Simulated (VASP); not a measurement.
B4Cl:

```xyz
5
Lattice="2.9845 0.0000 0.0000 0.0000 2.9845 0.0000 0.0000 0.0000 5.6468" Properties=species:S:1:pos:R:3 pbc="T T T"
B     1.4922    0.0000    3.7550
B     0.0000    1.4922    1.8918
B     0.0000    0.0000    2.8234
B     1.4922    1.4922    2.8234
Cl    0.0000    0.0000    0.0000
```

* Program: VASP 6.6.1
* Task: relaxation of cell and atoms
* Functional: PBE
* Potentials or basis: VASP PAW PBE potentials, release 64 (B, Cl)
* Cutoff: 600 eV
* k mesh: 6 × 6 × 4
* Occupations: gaussian, width 0.1 eV
* Spin: no spin polarisation

At the start: pressure 0.2 GPa; volume 10.06 Å³/atom.

**Question.** Where does the relaxation end?

**Answer.** Over 5 steps the energy falls by 9.6 meV/atom and the volume is 10.02 Å³/atom (-0.4 %); space group P-4m2 (No. 115, to 0.1 Å) before and after.

Step by step:
```csv
step,energy change (eV),largest force (eV/Å),pressure (GPa),volume (Å³)
1,0.0000,0.3230,0.24,50.30
2,-0.0455,0.2456,-1.09,50.38
3,-0.0462,0.1827,-0.96,50.38
4,-0.0475,0.0660,0.86,49.95
5,-0.0482,0.0264,0.18,50.11
```

Final structure:
```xyz
5
Lattice="2.9458 0.0000 0.0000 0.0000 2.9458 0.0000 0.0000 0.0000 5.7743" Properties=species:S:1:pos:R:3 pbc="T T T"
B     1.4729    0.0000    3.8493
B     0.0000    1.4729    1.9251
B     0.0000    0.0000    2.8872
B     1.4729    1.4729    2.8872
Cl    0.0000    0.0000    0.0000
```

Caveat: an odd number of electrons without spin polarisation forces a metal; a magnetic or distorted state may lie lower.

Timing: the PBE cell relaxation behind this (5 atoms in its input) needed 46 s of wall time on one MPI rank of Intel Xeon 8481C. The command was `mpirun -np 1 vasp_std > vasp.out`. The host was shared with other jobs.
